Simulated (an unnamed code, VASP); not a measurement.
**Two plane-wave programs on SiB5C**

Contents of INCAR:

```
SYSTEM = SiB5C
PREC = Accurate
ENCUT = 600
EDIFF = 1E-7
ISMEAR = 0
SIGMA = 0.2
LREAL = .False.
LASPH = .True.
NELM = 120
ALGO = Normal
ISIF = 3
LWAVE = .False.
LCHARG = .False.
GGA = PE
IBRION = 2
NSW = 36
EDIFFG = -0.08
GGA_COMPAT = .False.
NELMIN = 4
```

KPOINTS

```
Automatic mesh
0
Gamma
  4 4 4
  0 0 0
```

Contents of POSCAR:

```
SiB5C
1.0
    0.0000000000      3.3308412800      3.3308412800
    3.3308412800      0.0000000000      3.3308412800
    3.3308412800      3.3308412800      0.0000000000
Si B C
1 5 1
Direct
    0.0000000000      0.0000000000      0.0000000000
    0.1319765200      0.1319765200      0.1319765200
    0.1319765200      0.1319765200      0.6040704300
    0.1319765200      0.6040704300      0.1319765200
    0.6040704300      0.1319765200      0.1319765200
    0.7500000000      0.7500000000      0.7500000000
    0.2500000000      0.2500000000      0.2500000000
```

Input for the unnamed code:

```yaml
crystal:
  lattice:
    - [0.0, 3.33084128, 3.33084128]
    - [3.33084128, 0.0, 3.33084128]
    - [3.33084128, 3.33084128, 0.0]
  atoms:
    - { symbol: Si, position: [0.0, 0.0, 0.0] }
    - { symbol: B, position: [0.13197652, 0.13197652, 0.13197652] }
    - { symbol: B, position: [0.13197652, 0.13197652, 0.60407043] }
    - { symbol: B, position: [0.13197652, 0.60407043, 0.13197652] }
    - { symbol: B, position: [0.60407043, 0.13197652, 0.13197652] }
    - { symbol: B, position: [0.75, 0.75, 0.75] }
    - { symbol: C, position: [0.25, 0.25, 0.25] }
basis:
  ecutwfc: 420
kpoints:
  mp_grid: { grid: [4, 4, 4] }
hamiltonian:
  xc: pbe
scf:
  occupations: { method: gaussian, width: 0.2 }
  lower_state_search: "off"
output:
  forces: true
  stress: true
  eigenvalues: true
relax:
  adjacent_minimum: "off"
  f_tol: 0.08
  max_steps: 16
  cell: { stress_tol: 0.8 }
```

Alike in both runs: task relaxation of cell and atoms; functional PBE; k mesh 4 × 4 × 4; occupations gaussian, width 0.2 eV; no spin polarisation.

|  | VASP | unnamed code |
| --- | --- | --- |
| version | VASP 6.6.1 | unnamed code |
| potentials or method | VASP PAW PBE potentials, release 64 (Si, B, C), cutoff 600 eV | scalar-relativistic, plane waves, PAW |
| valence electrons in the cell | 23 | 23 |

```tsv
	VASP	unnamed code	unnamed code less VASP
gap on the k mesh at the Fermi level, each at its own relaxed structure (eV)	none	none	-
relaxed volume (Å³/atom)	17.18	17.16	-0.012
relaxed cell length with the largest relative difference (Å)	5.540	5.539	-0.0013
```

A gap of «none» marks a metal or a gap that the smearing closes.

The k mesh is coarse, so the values compare programs but aren't converged. Noted on VASP's run: the volume moved by over 15 %.

How long it took:

- unnamed code: 35 s of wall time on 1 thread of an Intel Xeon at 2.5 GHz (Skylake/Cascade Lake), started by `dft run input.yaml --threads 1 --pin off --max-ram 2560MiB --backend cpu --events-out ev --progress --plain --runs-dir out`.

Each run was timed once on a shared host, so it is rough. The unnamed code's time covers its whole relaxation, of 9 steps. The unnamed code was a development build. These times show the scale of the cost.
